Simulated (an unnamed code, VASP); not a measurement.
Two plane-wave programs on Ta2N

File INCAR:

```
SYSTEM = Ta2N
ALGO = Normal ; EDIFF = 1E-6
ENCUT = 520 ; GGA = PS
ISIF = 2 ; ISMEAR = 0
LASPH = .True. ; LCHARG = .False.
LREAL = .False. ; LWAVE = .False.
NBANDS = 20 ; NELM = 60
PREC = Accurate ; SIGMA = 0.15
```

Contents of KPOINTS:

```
k-points
0
Gamma
  18 18 10
  0 0 0
```

The input POSCAR:

```
Ta2N
1.0
    3.1724638413      0.0000000000      0.0000000000
   -1.5862319206      2.7474342791      0.0000000000
    0.0000000000      0.0000000000      4.5416992352
Ta N
2 1
Direct
    0.6666666667      0.3333333333      0.7463700642
    0.3333333333      0.6666666667      0.2536299358
    0.0000000000      0.0000000000      0.0000000000
```

Input for the unnamed code:

```yaml
crystal:
  lattice:
    - [3.1724638413, 0.0, 0.0]
    - [-1.5862319206, 2.7474342791, 0.0]
    - [0.0, 0.0, 4.5416992352]
  atoms:
    - { symbol: Ta, position: [0.6666666667, 0.3333333333, 0.7463700642] }
    - { symbol: Ta, position: [0.3333333333, 0.6666666667, 0.2536299358] }
    - { symbol: "N", position: [0.0, 0.0, 0.0] }
basis:
  ecutwfc: 520.0
kpoints:
  mp_grid: { grid: [18, 18, 10] }
hamiltonian:
  xc: pbesol
  pseudopotentials: { kind: paw, paw: { folder: soft_1 } }
scf:
  occupations: { method: gaussian, width: 0.15 }
output:
  forces: true
  stress: true
  eigenvalues: true
```

Alike in both runs: task single point; functional PBEsol; k mesh 18 × 18 × 10; occupations gaussian, width 0.15 eV; no spin polarisation.

|  | VASP | unnamed code |
| --- | --- | --- |
| version | VASP 6.6.1 | unnamed code |
| potentials or method | VASP PAW PBE potentials, release 64 (Ta_pv, N) | scalar-relativistic, plane waves, PAW |
| plane-wave cutoff (eV) | 520 | 520 |
| valence electrons in the cell | 27 | 31 |

```csv
,VASP,unnamed code,unnamed code less VASP
gap on the k mesh at the Fermi level (eV),none,none,-
pressure (GPa),1.6,1.0,-0.61
"traceless stress, the component that is largest in VASP (GPa)",15.21,15.31,+0.095
rms of the force components (eV/Å),0.282,0.310,+0.0278
```

VASP's potentials were made for PBE, not for PBEsol, and the unnamed code warns of the same on its side. Atom by atom the forces differ by 0.028 eV/Å (rms over components). A gap of «none» marks a metal or a gap that the smearing closes. VASP's potentials hold 27 valence electrons a cell and the unnamed code's 31, so a difference there can come from the potentials and not from the codes.

Spin-orbit coupling is off throughout.

Time and hardware:

|  | unnamed code | VASP |
| --- | --- | --- |
| wall time | 5 s | not given |
| run on | 2 threads | 1 core |
| processor | Intel Xeon 6975P-C (Granite Rapids) | Intel Xeon 6975P-C (Granite Rapids) |
| launch command | `dft run input.yaml --threads 2 --pin off --max-ram 4096MiB --backend cpu --events-out ev --progress --plain --runs-dir out` | `mpirun -np 1 vasp_std > vasp.out` |

Each time is that of a single run on a host shared with other jobs, which can slow it. A run may also have computed things that aren't shown. The unnamed code was a development build.
